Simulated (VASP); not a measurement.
# Si (P6/mmm) in VASP: notebook

Runs on Si. Level: r2SCAN. Tasks: single point.

Everything below comes from runs of VASP 6.6.1. Logs are shortened: lines on timing, memory, paths and dates and some standing lists are left out, and cuts for length are marked.

## 1. The cell of the first run

Symmetry: P6/mmm, No. 191, hexagonal system. The conventional cell has a = 2.490 Å, b = 2.490 Å, c = 2.343 Å, α = 90.00°, β = 90.00°, γ = 120.00°. Within 3.1 Å of Si (site symmetry 6/mmm) lie 8 Si at 2.34 to 2.49 Å.

## 2. Single point, r2SCAN (strain -0.050 along x and y, -0.050 along z)

POSCAR reads:

```
Si
1.0
    2.4895156742      0.0000000000      0.0000000000
   -1.2447578371      2.1559838169      0.0000000000
    0.0000000000      0.0000000000      2.3430366705
Si
1
Direct
    0.0000000000      0.0000000000      0.0000000000
```

INCAR.step1 reads:

```
SYSTEM = Si
ALGO = Normal ; EDIFF = 1E-4
ENCUT = 520 ; GGA = PE
ISMEAR = 0 ; LASPH = .True.
LCHARG = .False. ; LREAL = .False.
LWAVE = .True. ; NBANDS = 8
NELM = 60 ; PREC = Accurate
SIGMA = 0.15
```

INCAR.step2 reads:

```
SYSTEM = Si
ALGO = Normal ; EDIFF = 1E-7
ENCUT = 520 ; ISIF = 2
ISMEAR = 0 ; ISTART = 1
LASPH = .True. ; LCHARG = .False.
LMIXTAU = .True. ; LREAL = .False.
LWAVE = .False. ; METAGGA = R2SCAN
NBANDS = 8 ; NELM = 60
PREC = Accurate ; SIGMA = 0.15
```

KPOINTS reads:

```
k-points
0
Gamma
  24 24 20
  0 0 0
```

Potentials or basis: VASP PAW PBE potentials, release 64 (Si).

The run is started by

```sh
$ cat potpaw_PBE.64/Si/POTCAR > POTCAR
$ cp INCAR.step1 INCAR
$ mpirun -np 1 vasp_std > vasp.out
$ cp INCAR.step2 INCAR
$ mpirun -np 1 vasp_std > vasp.out
```

OUTCAR:

```text
SYSTEM = Si
   EDIFF = 1E-7
   ENCUT = 520
   ISIF = 2
   ISMEAR = 0
   ISTART = 1
   LASPH = .True.
   LREAL = .False.
   METAGGA = R2SCAN
   NELM = 60
   PREC = Accurate

 ion  position               nearest neighbor table
   1  0.000  0.000  0.000-

  LATTYP: Found a hexagonal cell.
 ALAT       =     2.4895156742
 C/A-ratio  =     0.9411616463

  Lattice vectors:

 A1 = (   2.4895156742,   0.0000000000,   0.0000000000)
 A2 = (  -1.2447578371,   2.1559838169,   0.0000000000)
 A3 = (   0.0000000000,   0.0000000000,   2.3430366705)

Analysis of symmetry for initial positions (statically):
=====================================================================
 Subroutine PRICEL returns:
 Original cell was already a primitive cell.

 Routine SETGRP: Setting up the symmetry group for a
 hexagonal supercell.

 Subroutine GETGRP returns: Found 24 space group operations
 (whereof 24 operations were pure point group operations)
 out of a pool of 24 trial point group operations.

The static configuration has the point symmetry D_6h.

Analysis of symmetry for dynamics (positions and initial velocities):
=====================================================================
 Subroutine PRICEL returns:
 Original cell was already a primitive cell.

 Routine SETGRP: Setting up the symmetry group for a
 hexagonal supercell.

 Subroutine GETGRP returns: Found 24 space group operations
 (whereof 24 operations were pure point group operations)
 out of a pool of 24 trial point group operations.

The dynamic configuration has the point symmetry D_6h.

 Subroutine INISYM returns: Found 24 space group operations
 (whereof 24 operations are pure point group operations),
 and found     1 'primitive' translations

----------------------------------------------------------------------------------------

                                     Primitive cell

  volume of cell :      12.5759

  direct lattice vectors                    reciprocal lattice vectors
     2.489515674  0.000000000  0.000000000     0.401684557  0.231912687  0.000000000
    -1.244757837  2.155983817  0.000000000     0.000000000  0.463825374  0.000000000
     0.000000000  0.000000000  2.343036671     0.000000000  0.000000000  0.426796564

  length of vectors
     2.489515674  2.489515674  2.343036671     0.463825374  0.463825374  0.426796564
[... 79 lines left out ...]
   EDIFF  = 0.1E-06   stopping-criterion for ELM
   LREAL  =      F    real-space projection
   EDIFFG = 0.1E-05   stopping-criterion for IOM
   NSW    =      0    number of steps for IOM
   IBRION =     -1    ionic relax: 0-MD 1-quasi-New 2-CG
   NFREE  =      0    steps in history (QN), initial steepest desc. (CG)
   ISIF   =      2    stress and relaxation
   ISYM   =      2    0-nonsym 1-usesym 2-fastsym
   POTIM  = 0.5000    time-step for ionic-motion
   TEBEG  =    0.0;   TEEND  =   0.0 temperature during run
   PSTRESS=    0.0 pullay stress
   NELECT =       4.0000    total number of electrons
   NUPDOWN=      -1.0000    fix difference up-down
   EMIN   =  10.00;   EMAX   =-10.00  energy-range for DOS
   EFERMI =   0.00;   METHOD = LEGACY
   ISMEAR =     0;   SIGMA  =   0.15  broadening in eV -4-tet -1-fermi 0-gaus
   EFERMI_NEDOS =   21; number of points for ismear=-14 and -15
   IALGO  =     38    algorithm
   IMIX   =      4    mixing-type and parameters
     AMIX     =   0.40;   BMIX     =  1.00
     AMIX_MAG =   1.60;   BMIX_MAG =  1.00
  volume/ion in A,a.u.               =      12.58        84.87
  Fermi-wavevector in a.u.,A,eV,Ry     =   1.117502  2.111773 16.991104  1.248811
  Thomas-Fermi vector in A             =   2.254125
   LORBIT       =      0    0 simple, 1 ext, 2 COOP (PROOUT), +10 PAW based schemes
   METAGGA = R2SCAN    functional components
   LHFCALC =     F    Hartree Fock is set to
   AEXX    =    0.0000 exact exchange contribution
   IVDW    =     0    specifies the selected vdW correction
   LEPSILON=     F    determine dielectric tensor
   LRPA    =     F    only Hartree local field effects (RPA)
 non-spin polarized calculation
 Gauss-broadening in eV      SIGMA  =   0.15
  energy-cutoff  :      520.00
  volume of cell :       12.58
 maximum number of plane-waves:       357
 NGX is ok and might be reduce to    20
   NGX =  9   NGY =  9   NGZ =  9

 number of electron       4.0000000 magnetization

 Free energy of the ion-electron system (eV)
  ---------------------------------------------------
  ext. energy  EPLUGINS =         0.00000000
  ---------------------------------------------------
  free energy    TOTEN  =        -8.15253352 eV

  energy without entropy =       -8.14884645  energy(sigma->0) =       -8.15068998

 E-fermi :  11.8659     XC(G=0): -12.3736

 val. band max:       11.8622377137   @ k =   0.3750   0.1667   0.0000
 cond. band min:      11.8661358675   @ k =   0.4167   0.1667   0.0500
 fundamental gap:      0.0038981538
 Fermi energy:        11.8658713466

 k-point     1 :       0.0000    0.0000    0.0000
  band No.  band energies     occupation
      1      -4.6093      2.00000
      2      19.8254      0.00000
      3      21.4642      0.00000
      4      24.8165      0.00000
      5      24.8165      0.00000
      6      25.5098      0.00000
      7      25.5098      0.00000
      8      31.5575      0.00000
[... 243 lines left out ...]
 k-point    24 :       0.4583    0.0417    0.0000
  band No.  band energies     occupation
      1       2.8532      2.00000
      2       4.1742      2.00000
      3      16.7374      0.00000
      4      20.3050      0.00000
      5      27.6846      0.00000
      6      29.1242      0.00000
      7      32.1530      0.00000
      8      33.9614      0.00000

 [... further k-points ...]

------------------------ aborting loop because EDIFF is reached ----------------------------------------

  FORCE on cell =-STRESS in cart. coord.  units (eV):
  Direction    XX          YY          ZZ          XY          YZ          ZX
  --------------------------------------------------------------------------------------
  -------------------------------------------------------------------------------------
  Total        2.0948133      2.0948133      2.4593495      0.0000000     -0.0000000      0.0000000
  in kB      266.8802645    266.8802645    313.3223545      0.0000000     -0.0000000      0.0000000
  external PRESSURE =     282.3609612 kB  Pullay stress =       0.0000000 kB

 VOLUME and BASIS-vectors are now :
 -----------------------------------------------------------------------------
  energy-cutoff  :      520.00
  volume of cell :       12.58
      direct lattice vectors                 reciprocal lattice vectors
     2.489515674  0.000000000  0.000000000     0.401684557  0.231912687  0.000000000
    -1.244757837  2.155983817  0.000000000     0.000000000  0.463825374  0.000000000
     0.000000000  0.000000000  2.343036671     0.000000000  0.000000000  0.426796564

 POSITION                                       TOTAL-FORCE (eV/Angst)
 -----------------------------------------------------------------------------------
      0.00000      0.00000      0.00000        -0.000000      0.000000      0.000000
 -----------------------------------------------------------------------------------
    total drift:                               -0.000000      0.000000      0.000000

  FREE ENERGIE OF THE ION-ELECTRON SYSTEM (eV)
  ---------------------------------------------------
  free  energy   TOTEN  =        -8.1525335192 eV

  energy  without entropy=       -8.1488464474  energy(sigma->0) =       -8.15068998
```

OSZICAR.step1:

```text
N       E                     dE             d eps       ncg     rms          rms(c)
DAV:   1    -0.226063050898E+01   -0.22606E+01   -0.19168E+03 11992   0.389E+02
DAV:   2    -0.492159763584E+01   -0.26610E+01   -0.25597E+01 15544   0.316E+01
DAV:   3    -0.493653550357E+01   -0.14938E-01   -0.14903E-01 12376   0.244E+00
DAV:   4    -0.493654962197E+01   -0.14118E-04   -0.14117E-04 17368   0.790E-02
DAV:   5    -0.493654962524E+01   -0.32708E-08   -0.40030E-08 12232   0.726E-04    0.394E+00
DAV:   6    -0.492835261966E+01    0.81970E-02   -0.14108E-03 13584   0.206E-01    0.229E+00
DAV:   7    -0.492307102195E+01    0.52816E-02   -0.33855E-03 12976   0.340E-01    0.177E-01
DAV:   8    -0.492305287510E+01    0.18147E-04   -0.22531E-04 11816   0.831E-02
   1 F= -.49230529E+01 E0= -.49209520E+01  d E =-.420172E-02
```

It took 4.3 min on 1 thread of Intel Xeon Platinum 8259CL at 2.50GHz (Skylake/Cascade Lake), shared host; peak memory 0.16 GiB.

What came out:

```
Free energy            : -8.1525 eV
Pressure               : 28.2 GPa
Band gap on the k mesh : zero (band 2 reaches 19.83 eV, above the bottom of band 3 at 6.12 eV)
```

Caveat: the cell differs from its parent crystal (strain -0.050 along x and y, -0.050 along z); the PAW data sets were made with another functional, which shifts forces and pressure a little.

## 3. Single point, r2SCAN (strain -0.050 along x and y, -0.025 along z)

POSCAR, as its differences from that of step 2:

```diff
@@ -4,3 +4,3 @@
    -1.2447578371      2.1559838169      0.0000000000
-    0.0000000000      0.0000000000      2.3430366705
+    0.0000000000      0.0000000000      2.4046955302
 Si
```

INCAR.step1 reads:

```
SYSTEM = Si
PREC = Accurate ; ENCUT = 520
ISMEAR = 0 ; SIGMA = 0.15
LREAL = .False. ; LASPH = .True.
NELM = 60 ; NBANDS = 8
GGA = PE ; ALGO = Normal
EDIFF = 1E-4 ; LWAVE = .True.
LCHARG = .False.
```

INCAR.step2 reads:

```
SYSTEM = Si
PREC = Accurate ; ENCUT = 520
EDIFF = 1E-6 ; ISMEAR = 0
SIGMA = 0.15 ; LREAL = .False.
LASPH = .True. ; NELM = 60
ALGO = Normal ; ISIF = 2
LWAVE = .False. ; LCHARG = .True.
METAGGA = R2SCAN ; LMIXTAU = .True.
LELF = .True. ; LVHAR = .True.
NBANDS = 8 ; ISTART = 1
```

KPOINTS reads:

```
Automatic mesh
0
Gamma
  24 24 20
  0 0 0
```

Potentials or basis: VASP PAW PBE potentials, release 64 (Si).

The run is started by

```sh
$ cat potpaw_PBE.64/Si/POTCAR > POTCAR
$ cp INCAR.step1 INCAR
$ mpirun -np 1 vasp_std > vasp.out
$ cp INCAR.step2 INCAR
$ mpirun -np 1 vasp_std > vasp.out
```

It took 3.4 min on 1 thread of Intel Xeon Platinum 8259CL at 2.50GHz (Skylake/Cascade Lake), shared host; peak memory 0.17 GiB.

Results (log left out):

```
Free energy            : -8.2020 eV
Pressure               : 22.3 GPa
Band gap on the k mesh : zero (band 2 reaches 19.12 eV, above the bottom of band 3 at 5.97 eV)
```

Stress tensor (GPa, compression positive):
```
24.93  0.00  0.00
 0.00 24.93  0.00
 0.00  0.00 16.91
```

Levels at points of the mesh, in eV from the Fermi level:
```
           k point  band 1  band 2  band 3  band 4  band 5
(0.00, 0.00, 0.00)  -16.21    7.64    8.45   13.22   13.22
(0.50, 0.00, 0.00)   -8.17   -8.11    6.54    7.17   14.90
(0.00, 0.00, 0.50)  -10.71   -8.65   16.78   16.78   17.68
(0.50, 0.00, 0.50)   -3.85   -2.36   -1.62    1.06   10.85
```

Caveat: the cell differs from its parent crystal (strain -0.050 along x and y, -0.025 along z); the PAW data sets were made with another functional, which shifts forces and pressure a little.

(Continued in part 2 of 2.)
